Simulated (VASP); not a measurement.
MoS2, 3 atoms in the cell. The cell holds a sheet with vacuum, 3 atoms: a = 3.117 Å, b = 3.117 Å, c = 30.040 Å, α = 90.00°, β = 90.00°, γ = 120.00°. 

```yaml
Program: VASP 6.6.1
Task: single point
Functional: PBEsol
Dispersion: D3(BJ)
Potentials_or_basis: VASP PAW PBE potentials, release 64 (S, Mo_sv)
Cutoff: 400 eV
k_mesh: 12 × 12 × 1
Occupations: gaussian, width 0.03 eV
Spin: no spin polarisation
Dipole_correction: yes
Further_INCAR_settings: ALGO = Normal; EDIFF = 1e-06; NBANDS = 20; NELMDL = -8
```

Potentials or basis: VASP PAW PBE potentials, release 64 (S, Mo_sv).

Run with:

```bash
$ cat potpaw_PBE.64/S/POTCAR potpaw_PBE.64/Mo_sv/POTCAR > POTCAR
$ mpirun -np 1 vasp_std > vasp.out
```

Hardware: 1 thread of Intel Xeon 8481C (shared host).

Estimate the wall time of this run.

Run time: 120 s on 1 thread of Intel Xeon 8481C, with other jobs on the host, peak memory 0.3 GiB. Counts: scf iterations 26, k points 19.
